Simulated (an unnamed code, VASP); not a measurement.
## Two plane-wave programs on Zn

Contents of INCAR:

```
SYSTEM = Zn
PREC = Accurate ; ENCUT = 600
EDIFF = 1E-6 ; ISMEAR = 0
SIGMA = 0.1 ; LREAL = .False.
LASPH = .True. ; NELM = 60
ALGO = Fast ; ISIF = 3
LWAVE = .False. ; LCHARG = .False.
GGA = PE ; IBRION = 2
NSW = 100 ; EDIFFG = -0.01
```

The input KPOINTS:

```
regular mesh
0
Gamma
  24 24 18
  0 0 0
```

POSCAR

```
Zn
1.0
    2.5719544145      0.0000000000      0.0000000000
   -1.2859772072      2.2273778603      0.0000000000
    0.0000000000      0.0000000000      3.0617549456
Zn
1
Direct
    0.0000000000      0.0000000000      0.0000000000
```

Input for the unnamed code:

```yaml
crystal:
  lattice:
    - [2.5719544145, 0.0, 0.0]
    - [-1.2859772072, 2.2273778603, 0.0]
    - [0.0, 0.0, 3.0617549456]
  atoms:
    - { symbol: Zn, position: [0.0, 0.0, 0.0] }
basis:
  ecutwfc: 420
kpoints:
  mp_grid: { grid: [24, 24, 18] }
hamiltonian:
  xc: pbe
scf:
  occupations: { method: gaussian, width: 0.1 }
output:
  forces: true
  stress: true
  eigenvalues: true
relax:
  adjacent_minimum: "off"
  f_tol: 0.01
  max_steps: 80
  cell: { stress_tol: 0.05 }
```

Alike in both runs: task relaxation of cell and atoms; functional PBE; k mesh 24 × 24 × 18; occupations gaussian, width 0.1 eV; no spin polarisation.

|  | VASP | unnamed code |
| --- | --- | --- |
| version | VASP 6.6.1 | unnamed code |
| potentials or method | VASP PAW PBE potentials, release 64 (Zn) | scalar-relativistic, plane waves, PAW |
| plane-wave cutoff (eV) | 600 | 420 |
| valence electrons in the cell | 12 | 12 |

```csv
,VASP,unnamed code,unnamed code less VASP
"gap on the k mesh at the Fermi level, each at its own relaxed structure (eV)",none,none,-
relaxed volume (Å³/atom),17.50,17.45,-0.056
relaxed length of the cell vector where the two differ most in proportion (Å),2.580,2.576,-0.0044
```

A gap of «none» marks a metal or a gap that the smearing closes.
